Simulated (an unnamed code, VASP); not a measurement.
# TiO: VASP beside the unnamed code

The input INCAR:

```
SYSTEM = TiO
ALGO = Normal ; EDIFF = 1E-7
ENCUT = 520 ; GGA = PS
ISIF = 2 ; ISMEAR = 0
LASPH = .True. ; LCHARG = .False.
LREAL = .False. ; LWAVE = .False.
NBANDS = 26 ; NELM = 60
PREC = Accurate ; SIGMA = 0.1
```

The input KPOINTS:

```
k-points
0
Gamma
  8 8 4
  0 0 0
```

File POSCAR:

```
TiO
1.0
    2.8514707066     -0.0186689576      0.0252839089
   -1.4419031449      2.5007213170     -0.0140188111
    0.0493645122     -0.0031040501      5.6366670166
Ti O
2 2
Direct
    0.3630438548      0.6707408381      0.2568738809
    0.6864664936      0.3345497843      0.7217019283
    0.0198768609      0.0681682329     -0.0084931828
    0.0579966001      0.0243690062      0.4966656685
```

Input for the unnamed code:

```yaml
crystal:
  lattice:
    - [2.8514707066, -0.0186689576, 0.0252839089]
    - [-1.4419031449, 2.500721317, -0.0140188111]
    - [0.0493645122, -0.0031040501, 5.6366670166]
  atoms:
    - { symbol: Ti, position: [0.3630438548, 0.6707408381, 0.2568738809] }
    - { symbol: Ti, position: [0.6864664936, 0.3345497843, 0.7217019283] }
    - { symbol: O, position: [0.0198768609, 0.0681682329, -0.0084931828] }
    - { symbol: O, position: [0.0579966001, 0.0243690062, 0.4966656685] }
basis:
  ecutwfc: 420
kpoints:
  mp_grid: { grid: [8, 8, 4] }
hamiltonian:
  xc: pbesol
scf:
  occupations: { method: gaussian, width: 0.1 }
output:
  forces: true
  stress: true
  eigenvalues: true
```

Change from the starting cell: kmesh displaced: [8, 8, 4] Gamma-centred.

Alike in both runs: task single point; functional PBEsol; k mesh 8 × 8 × 4; occupations gaussian, width 0.1 eV; no spin polarisation.

|  | VASP | unnamed code |
| --- | --- | --- |
| version | VASP 6.6.1 | unnamed code |
| potentials or method | VASP PAW PBE potentials, release 64 (Ti_sv, O), cutoff 520 eV | scalar-relativistic, plane waves, PAW |
| valence electrons in the cell | 36 | 36 |

The unnamed code gave:

```
gap on the k mesh at the Fermi level (eV)                     : none
pressure (GPa)                                                : -10.0
traceless stress, the component that is largest in VASP (GPa) : -3.98
rms of the force components (eV/Å)                            : 1.026
```

Task: Estimate VASP's values.

Result: gap on the k mesh at the Fermi level (eV): none; pressure (GPa): -9.4; traceless stress, the component that is largest in VASP (GPa): -3.90; rms of the force components (eV/Å): 1.037.

VASP's potentials were made for PBE, not for PBEsol. Atom by atom the forces differ by 0.011 eV/Å (rms over components). A gap of «none» marks a metal or a gap that the smearing closes. The functional is the same, so the differences come from potentials, cutoffs and numerics.

Cost of the runs:

|  | VASP | unnamed code |
| --- | --- | --- |
| wall time | not given | 16 s |
| run on | 1 core | 1 thread |
| processor | Intel Xeon 8259CL | Intel Xeon Platinum 8259CL (Skylake/Cascade Lake) |
| launch command | `mpirun -np 1 vasp_std > vasp.out` | `dft run input.yaml --threads 1 --pin off --max-ram 2560MiB --backend cpu --events-out ev --progress --plain --runs-dir out` |

Each time is that of a single run on a shared host, so it is rough. A time includes anything else that the run computed. The unnamed code was a development build. These times show the scale of the cost.
